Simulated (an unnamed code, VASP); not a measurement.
**Ga2Cu: VASP beside the unnamed code**

```
CELL_PARAMETERS angstrom
2.83000 0.00000 0.00000
0.00000 2.83000 0.00000
0.00000 0.00000 5.83900
ATOMIC_POSITIONS crystal
Ga 0.56846 0.46333 0.26201
Ga 0.47846 0.55116 0.70898
Cu 0.03864 0.02336 0.98045
```

Alike in both runs: task relaxation of cell and atoms; functional PBEsol; k mesh 8 × 8 × 4; occupations fermi-dirac, width 0.05 eV; no spin polarisation.

|  | VASP | unnamed code |
| --- | --- | --- |
| version | VASP 6.6.1 | unnamed code |
| potentials or method | VASP PAW PBE potentials, release 64 (Ga_d, Cu), cutoff 600 eV | all-electron LAPW, scalar-relativistic |

|  | VASP | unnamed code | unnamed code less VASP |
| --- | --- | --- | --- |
| relaxed volume (Å³/atom) | 15.03 | 14.99 | -0.032 |
| relaxed length of the cell vector where the two differ most in proportion (Å) | 5.777 | 5.769 | -0.0082 |

VASP's potentials were made for PBE, not for PBEsol. The unnamed code ran all-electron here, and VASP with PAW potentials.

Run times:

- unnamed code: 13 min of wall time on 1 thread of an Arm Neoverse V1, started by `dft run input.yaml --threads 1 --pin off --max-ram 3072MiB --backend cpu --events-out ev --progress --plain --runs-dir out`.

Each time is that of a single run on a shared host, so it is rough. The unnamed code's time covers its whole relaxation, of 8 steps. The unnamed code was a development build.
